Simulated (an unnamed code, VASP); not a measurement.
# Ta: VASP beside the unnamed code

```xyz
4
Lattice="-1.6513 1.6513 -1.6513 -1.6513 -1.6513 1.6513 0.0000 7.7059 5.5044" Properties=species:S:1:pos:R:3 pbc="T T T"
Ta    0.0000    5.7795    5.7795
Ta   -1.6513    0.8256    0.8256
Ta    0.0000    2.4769    2.4769
Ta   -1.6513    4.1282    4.1282
```

Alike in both runs: task single point; functional PBEsol; k mesh 17 × 17 × 5; occupations gaussian, width 0.15 eV; no spin polarisation.

|  | VASP | unnamed code |
| --- | --- | --- |
| version | VASP 6.6.1 | unnamed code |
| potentials or method | VASP PAW PBE potentials, release 64 (Ta_pv) | scalar-relativistic, plane waves, PAW |
| plane-wave cutoff (eV) | 520 | 420 |
| valence electrons in the cell | 44 | 52 |

```csv
,VASP,unnamed code,unnamed code less VASP
gap on the k mesh at the Fermi level (eV),none,none,-
pressure (GPa),-1.7,-2.0,-0.24
"traceless stress, the component that is largest in VASP (GPa)",5.96,5.83,-0.131
rms of the force components (eV/Å),0.770,0.750,-0.0197
```

VASP's potentials were made for PBE, not for PBEsol. Atom by atom the forces differ by 0.021 eV/Å (rms over components). A gap of «none» marks a metal or a gap that the smearing closes. VASP's potentials hold 44 valence electrons a cell and the unnamed code's 52, so a difference there can come from the potentials and not from the codes.

Neither program's run includes spin-orbit coupling.

Run times:

- unnamed code: 28 s of wall time on 2 threads of an Intel Xeon Platinum 8259CL (Skylake/Cascade Lake), started by `dft run input.yaml --threads 2 --pin off --max-ram 5120MiB --backend cpu --events-out ev --progress --plain --runs-dir out`.

Each run was timed once on a shared host, so it is rough. A time includes anything else that the run computed. The unnamed code was a development build. These times show the scale of the cost.
